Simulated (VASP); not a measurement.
# Tc (Fm-3m) in VASP: notebook, part 2 of 2

VASP 6.6.1. Earlier steps stand in the parts before.

**4. Relaxation of cell and atoms, LDA**

This run uses another cell than the first one, of 14.27 Å³/atom.

Contents of INCAR:

```
SYSTEM = Tc
  PREC = Accurate
  ENCUT = 600
  EDIFF = 1E-7
  ISMEAR = -1
  SIGMA = 0.1
  LREAL = .FALSE.
  LASPH = .TRUE.
  NELM = 80
  ALGO = Normal
  ISIF = 3
  LWAVE = .FALSE.
  LCHARG = .FALSE.
  IBRION = 2
  NSW = 50
  EDIFFG = -0.01
```

Contents of KPOINTS:

```
regular mesh
0
G
  7 7 7
  0 0 0
```

Contents of POSCAR:

```
Tc
1.0
    3.8500000000      0.0000000000      0.0000000000
    0.0000000000      3.8500000000      0.0000000000
    0.0000000000      0.0000000000      3.8500000000
Tc
4
Direct
    0.0000000000      0.0000000000      0.0000000000
    0.0000000000      0.5000000000      0.5000000000
    0.5000000000      0.0000000000      0.5000000000
    0.5000000000      0.5000000000      0.0000000000
```

Potentials or basis: VASP PAW LDA potentials, release 64 (Tc_pv).

Command:

```sh
$ cat potpaw_LDA.64/Tc_pv/POTCAR > POTCAR
$ mpirun -np 1 vasp_std > vasp.out
```

OUTCAR:

```text
SYSTEM = Tc
   PREC = Accurate
   ENCUT = 600
   EDIFF = 1E-7
   ISMEAR = -1
   LREAL = .FALSE.
   LASPH = .TRUE.
   NELM = 80
   ISIF = 3
   IBRION = 2
   NSW = 50
   EDIFFG = -0.01

 ion  position               nearest neighbor table
   1  0.000  0.000  0.000-   2 2.72   3 2.72   4 2.72   2 2.72   3 2.72   2 2.72   4 2.72   2 2.72
                             3 2.72   4 2.72   3 2.72   4 2.72
   2  0.000  0.500  0.500-   1 2.72   3 2.72   4 2.72   1 2.72   4 2.72   1 2.72   3 2.72   1 2.72
                             3 2.72   4 2.72   4 2.72   3 2.72
   3  0.500  0.000  0.500-   1 2.72   2 2.72   4 2.72   1 2.72   4 2.72   2 2.72   4 2.72   4 2.72
                             1 2.72   2 2.72   1 2.72   2 2.72
   4  0.500  0.500  0.000-   1 2.72   2 2.72   3 2.72   2 2.72   3 2.72   1 2.72   3 2.72   3 2.72
                             1 2.72   2 2.72   2 2.72   1 2.72

  LATTYP: Found a simple cubic cell.
 ALAT       =     3.8500000000

  Lattice vectors:

 A1 = (   3.8500000000,   0.0000000000,   0.0000000000)
 A2 = (   0.0000000000,   3.8500000000,   0.0000000000)
 A3 = (   0.0000000000,   0.0000000000,   3.8500000000)

Analysis of symmetry for initial positions (statically):
=====================================================================
 Subroutine PRICEL returns following result:

  LATTYP: Found a face centered cubic cell.
 ALAT       =     3.8500000000

  Lattice vectors:

 A1 = (   1.9250000000,  -1.9250000000,   0.0000000000)
 A2 = (   1.9250000000,   0.0000000000,   1.9250000000)
 A3 = (   0.0000000000,  -1.9250000000,   1.9250000000)

   4 primitive cells build up your supercell.

 Routine SETGRP: Setting up the symmetry group for a
 simple cubic supercell.

 Subroutine GETGRP returns: Found 48 space group operations
 (whereof 48 operations were pure point group operations)
 out of a pool of 48 trial point group operations.

The static configuration has the point symmetry O_h .

Analysis of symmetry for dynamics (positions and initial velocities):
=====================================================================
 Subroutine PRICEL returns following result:

  LATTYP: Found a face centered cubic cell.
 ALAT       =     3.8500000000

  Lattice vectors:

 A1 = (   1.9250000000,  -1.9250000000,   0.0000000000)
 A2 = (   1.9250000000,   0.0000000000,   1.9250000000)
 A3 = (   0.0000000000,  -1.9250000000,   1.9250000000)

   4 primitive cells build up your supercell.

 Routine SETGRP: Setting up the symmetry group for a
 simple cubic supercell.

 Subroutine GETGRP returns: Found 48 space group operations
 (whereof 48 operations were pure point group operations)
 out of a pool of 48 trial point group operations.

The dynamic configuration has the point symmetry O_h .

 Subroutine INISYM returns: Found 48 space group operations
 (whereof 48 operations are pure point group operations),
 and found     4 'primitive' translations

----------------------------------------------------------------------------------------

                                     Primitive cell

  volume of cell :      14.2667

  direct lattice vectors                    reciprocal lattice vectors
     1.925000000 -1.925000000  0.000000000     0.259740260 -0.259740260 -0.259740260
     1.925000000  0.000000000  1.925000000     0.259740260  0.259740260  0.259740260
     0.000000000 -1.925000000  1.925000000    -0.259740260 -0.259740260  0.259740260

  length of vectors
     2.722361108  2.722361108  2.722361108     0.449883327  0.449883327  0.449883327

  position of ions in fractional coordinates (direct lattice)
     0.000000000  0.000000000  0.000000000

  ion indices of the primitive-cell ions
   primitive index   ion index
                 1           1

----------------------------------------------------------------------------------------

 KPOINTS: regular mesh

Automatic generation of k-mesh.
 Grid dimensions read from file:
 generate k-points for:    7    7    7

 Generating k-lattice:

  Cartesian coordinates                     Fractional coordinates (reciprocal lattice)
     0.037105751  0.000000000  0.000000000     0.142857143  0.000000000  0.000000000
     0.000000000  0.037105751  0.000000000     0.000000000  0.142857143  0.000000000
     0.000000000  0.000000000  0.037105751     0.000000000  0.000000000  0.142857143

  Length of vectors
     0.037105751  0.037105751  0.037105751

  Shift w.r.t. Gamma in fractional coordinates (k-lattice)
     0.000000000  0.000000000  0.000000000

 Subroutine IBZKPT returns following result:
 ===========================================

 Found     20 irreducible k-points:

 Following reciprocal coordinates:
            Coordinates               Weight
  0.000000  0.000000  0.000000      1.000000
  0.142857  0.000000  0.000000      6.000000
  0.285714  0.000000  0.000000      6.000000
  0.428571  0.000000  0.000000      6.000000
  0.142857  0.142857  0.000000     12.000000
  0.285714  0.142857  0.000000     24.000000
[... 12 lines left out ...]
  0.428571  0.428571  0.285714     24.000000
  0.428571  0.428571  0.428571      8.000000
   k-points           NKPTS =     20   k-points in BZ     NKDIM =     20   number of bands    NBANDS=     31
   number of dos      NEDOS =    301   number of ions     NIONS =      4
   total plane-waves  NPLWV =  32768
   dimension x,y,z NGX =    32 NGY =   32 NGZ =   32
   dimension x,y,z NGXF=    64 NGYF=   64 NGZF=   64
   ions per type =               4
   NGX,Y,Z   is equivalent  to a cutoff of  13.82, 13.82, 13.82 a.u.
   NGXF,Y,Z  is equivalent  to a cutoff of  27.64, 27.64, 27.64 a.u.
 SYSTEM =  Tc
   PREC   = accura    normal or accurate (medium, high low for compatibility)
   ISTART =      0    job   : 0-new  1-cont  2-samecut
   ICHARG =      2    charge: 1-file 2-atom 10-const
   ISPIN  =      1    spin polarized calculation?
   LNONCOLLINEAR =      F non collinear calculations
   LSORBIT =      F    spin-orbit coupling
   LASPH  =      T    aspherical Exc in radial PAW
   ENCUT  =  600.0 eV  44.10 Ry    6.64 a.u.   7.69  7.69  7.69*2*pi/ulx,y,z
   NELM   =     80;   NELMIN=  2; NELMDL= -5     # of ELM steps
   EDIFF  = 0.1E-06   stopping-criterion for ELM
   LREAL  =      F    real-space projection
   EDIFFG = -.1E-01   stopping-criterion for IOM
   NSW    =     50    number of steps for IOM
   IBRION =      2    ionic relax: 0-MD 1-quasi-New 2-CG
   NFREE  =      1    steps in history (QN), initial steepest desc. (CG)
   ISIF   =      3    stress and relaxation
   ISYM   =      2    0-nonsym 1-usesym 2-fastsym
   POTIM  = 0.5000    time-step for ionic-motion
   TEBEG  =    0.0;   TEEND  =   0.0 temperature during run
   PSTRESS=    0.0 pullay stress
   NELECT =      52.0000    total number of electrons
   NUPDOWN=      -1.0000    fix difference up-down
   EMIN   =  10.00;   EMAX   =-10.00  energy-range for DOS
   EFERMI =   0.00;   METHOD = LEGACY
   ISMEAR =    -1;   SIGMA  =   0.10  broadening in eV -4-tet -1-fermi 0-gaus
   EFERMI_NEDOS =   21; number of points for ismear=-14 and -15
   IALGO  =     38    algorithm
   IMIX   =      4    mixing-type and parameters
     AMIX     =   0.40;   BMIX     =  1.00
     AMIX_MAG =   1.60;   BMIX_MAG =  1.00
  volume/ion in A,a.u.               =      14.27        96.28
  Fermi-wavevector in a.u.,A,eV,Ry     =   1.587140  2.999260 34.273254  2.519013
  Thomas-Fermi vector in A             =   2.686343
   LORBIT       =      0    0 simple, 1 ext, 2 COOP (PROOUT), +10 PAW based schemes
   GGA     = CA    functional components
   LHFCALC =     F    Hartree Fock is set to
   AEXX    =    0.0000 exact exchange contribution
   IVDW    =     0    specifies the selected vdW correction
   LEPSILON=     F    determine dielectric tensor
   LRPA    =     F    only Hartree local field effects (RPA)
 conjugate gradient relaxation of ions
 non-spin polarized calculation
  energy-cutoff  :      600.00
  volume of cell :       57.07
 maximum number of plane-waves:      1935
 NGX is ok and might be reduce to    32

--------------------------------------- Ionic step        1  -------------------------------------------

 number of electron      52.0000007 magnetization

 Free energy of the ion-electron system (eV)
  ---------------------------------------------------
  ext. energy  EPLUGINS =         0.00000000
  ---------------------------------------------------
  free energy    TOTEN  =       -46.67840592 eV

  energy without entropy =      -46.54657268  energy(sigma->0) =      -46.61248930

------------------------ aborting loop because EDIFF is reached ----------------------------------------

  FORCE on cell =-STRESS in cart. coord.  units (eV):
  Direction    XX          YY          ZZ          XY          YZ          ZX
  --------------------------------------------------------------------------------------
  -------------------------------------------------------------------------------------
  Total       -3.3241497     -3.3241497     -3.3241497     -0.0000000      0.0000000     -0.0000000
  in kB      -93.3273585    -93.3273585    -93.3273585     -0.0000000      0.0000000     -0.0000000
  external PRESSURE =     -93.3273585 kB  Pullay stress =       0.0000000 kB
[... 101 lines left out ...]
--------------------------------------- Ionic step        4  -------------------------------------------

 number of electron      52.0000007 magnetization

 Free energy of the ion-electron system (eV)
  ---------------------------------------------------
  ext. energy  EPLUGINS =         0.00000000
  ---------------------------------------------------
  free energy    TOTEN  =       -46.72753719 eV

  energy without entropy =      -46.59966713  energy(sigma->0) =      -46.66360216

 E-fermi :  13.2008     XC(G=0): -14.2168

 val. band max:       13.1696684777   @ k =   0.4286   0.2857   0.1429
 cond. band min:      13.2411922931   @ k =   0.4286   0.1429   0.1429
 fundamental gap:      0.0715238153
 Fermi energy:        13.2008036763

 k-point     1 :       0.0000    0.0000    0.0000
  band No.  band energies     occupation
      1     -26.1856      2.00000
      2     -26.1856      2.00000
      3     -26.1856      2.00000
      4     -25.3546      2.00000
      5     -25.3546      2.00000
      6     -25.3546      2.00000
[... 700 lines left out ...]
  FREE ENERGIE OF THE ION-ELECTRON SYSTEM (eV)
  ---------------------------------------------------
  free  energy   TOTEN  =       -46.7275371891 eV

  energy  without entropy=      -46.5996671260  energy(sigma->0) =      -46.66360216

 reached required accuracy - stopping structural energy minimisation
```

Run time: 41 s. Hardware: 1 thread of Intel Xeon 6975P-C (Granite Rapids), shared host; peak memory 0.17 GiB.

What came out:

- Free energy: -46.7275 eV
- Relaxed volume: 13.86 Å³/atom
- Relaxed cell: a = 3.813 Å, b = 3.813 Å, c = 3.813 Å, α = 90.00°, β = 90.00°, γ = 90.00°
- Space group after relaxing (to 0.1 Å): Fm-3m (No. 225)
- Energy gained by relaxing: 12.3 meV/atom
- Ionic steps: 4
- Pressure after relaxing: 0.0 GPa
- Band gap on the k mesh: zero (bands 26 and 27 overlap by 3.88 eV)

The path:
```tsv
step	energy change (eV)	largest force (eV/Å)	pressure (GPa)	volume (Å³)
1	0.0000	0.0000	-9.33	57.07
2	0.5094	0.0000	39.33	50.47
3	-0.0490	0.0000	-0.44	55.49
4	-0.0491	0.0000	-0.02	55.43
```

Final structure:
```cif
data_structure
_symmetry_space_group_name_H-M 'P 1'
_symmetry_Int_Tables_number 1
_cell_length_a 3.8128
_cell_length_b 3.8128
_cell_length_c 3.8128
_cell_angle_alpha 90.000
_cell_angle_beta 90.000
_cell_angle_gamma 90.000
_cell_volume 55.43
loop_
_atom_site_label
_atom_site_type_symbol
_atom_site_fract_x
_atom_site_fract_y
_atom_site_fract_z
_atom_site_occupancy
Tc1 Tc 0.00000 0.00000 0.00000 1
Tc2 Tc 0.00000 0.50000 0.50000 1
Tc3 Tc 0.50000 0.00000 0.50000 1
Tc4 Tc 0.50000 0.50000 0.00000 1
```

Levels at points of the mesh, in eV from the Fermi level:
| k point | band 23 | band 24 | band 25 | band 26 | band 27 | band 28 |
| --- | --- | --- | --- | --- | --- | --- |
| (0.00, 0.00, 0.00) | 0.93 | 0.93 | 3.04 | 3.04 | 3.04 | 3.73 |

**5. Summary**

```csv
task,cell,cutoff (eV),gap on the mesh (eV),pressure (GPa),relaxed volume (Å³/atom)
single point,"a = 3.812 Å, 4 atoms",520,none,0.1,-
relaxation of cell and atoms,"relaxed from a = 3.812 Å, 4 atoms",600,none,0.0,13.86
relaxation of cell and atoms,"relaxed from a = 3.850 Å, 4 atoms",600,none,0.0,13.86
```

Alike in all rows: level LDA; potentials or basis VASP PAW LDA potentials, release 64 (Tc_pv); no spin polarisation; k mesh 7 × 7 × 7; smearing fermi-dirac 0.1 eV.

Total energies depend on the potentials used, so only differences within one code and one set of settings carry meaning.

The gap in the log of VASP goes by the Fermi energy; the results here count the filled bands.